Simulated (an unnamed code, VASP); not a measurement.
## One calculation of Ga3P2, two programs

```
Ga P
1.0
     4.20742    0.00000    0.00000
    -2.10371    3.64373    0.00000
     0.00000    0.00000    6.49415
Ga P
3 2
Direct
  0.00000 0.00000 0.00000
  0.33333 0.66667 0.64925
  0.66667 0.33333 0.35075
  0.33333 0.66667 0.25373
  0.66667 0.33333 0.74627
```

Alike in both runs: functional PBE; k mesh 12 × 12 × 6; occupations gaussian, width 0.1 eV; no spin polarisation.

The unnamed code relaxed the structure, and its values are those at the end. VASP's run is a single point on that final structure, the one shown.

```csv
,VASP,unnamed code
version,VASP 6.6.1,unnamed code
potentials or method,"VASP PAW PBE potentials, release 64 (Ga_d, P)","scalar-relativistic, plane waves, PAW"
plane-wave cutoff (eV),520,420
valence electrons in the cell,49,49
```

```tsv
	VASP	unnamed code	unnamed code less VASP
gap on the k mesh at the Fermi level (eV)	none	none	-
pressure (GPa)	0.0	0.0	-0.04
rms of the force components (eV/Å)	0.004	0.002	-0.0024
```

A gap of «none» marks a metal or a gap that the smearing closes.

Cost of the runs:

|  | unnamed code | VASP |
| --- | --- | --- |
| wall time | 88 s | not given |
| run on | 1 thread | 1 core |
| processor | Intel Xeon 6975P-C (Granite Rapids) | AMD EPYC 7R32 (Zen 2) |
| launch command | `dft run input.yaml --threads 1 --pin off --max-ram 2560MiB --backend cpu --events-out ev --progress --plain --runs-dir out` | `mpirun -np 1 vasp_std > vasp.out` |

Each time is that of a single run on a host shared with other jobs, which can slow it. The unnamed code's time covers its whole relaxation, of 7 steps. The unnamed code was a development build.
